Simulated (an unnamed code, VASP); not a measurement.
One calculation of Ge2Se, two programs

```
Ge Se
1.0
     1.83266    1.05809    5.51097
    -1.83266    1.05809    5.51097
     0.00000   -2.11618    5.51097
Ge Se
2 1
Direct
  0.22369 0.22369 0.22369
  0.44626 0.44626 0.44626
  0.99675 0.99675 0.99675
```

Alike in both runs: task relaxation of cell and atoms; functional PBE; k mesh 12 × 12 × 12; occupations gaussian, width 0.1 eV; no spin polarisation.

```csv
,VASP,unnamed code
version,VASP 6.6.1,unnamed code
potentials or method,"VASP PAW PBE potentials, release 64 (Ge_d, Se)","scalar-relativistic, plane waves, PAW"
plane-wave cutoff (eV),600,420
valence electrons in the cell,34,44
```

VASP gave:

| Item | Value |
| --- | --- |
| gap on the k mesh at the Fermi level, each at its own relaxed structure (eV) | none |
| relaxed volume (Å³/atom) | 21.38 |
| relaxed length of the cell vector where the two differ most in proportion (Å) | 5.875 |

Task: Which values does the unnamed code return?

Result: gap on the k mesh at the Fermi level, each at its own relaxed structure (eV): none; relaxed volume (Å³/atom): 21.35; relaxed length of the cell vector where the two differ most in proportion (Å): 5.876.

A gap of «none» marks a metal or a gap that the smearing closes. VASP's potentials hold 34 valence electrons a cell and the unnamed code's 44, so a difference there can come from the potentials and not from the codes.

Run times:

|  | VASP | unnamed code |
| --- | --- | --- |
| wall time | not given | 70 s |
| run on | 1 core | 1 thread |
| processor | Intel Xeon Platinum 8375C (Ice Lake) | Intel Xeon 6975P-C (Granite Rapids) |
| launch command | `mpirun -np 1 vasp_std > vasp.out` | `dft run input.yaml --threads 1 --pin off --max-ram 2560MiB --backend cpu --events-out ev --progress --plain --runs-dir out` |

Each time is that of a single run on a shared host, so it is rough. The unnamed code's time covers its whole relaxation, of 5 steps. The unnamed code was a development build. These times show the scale of the cost.
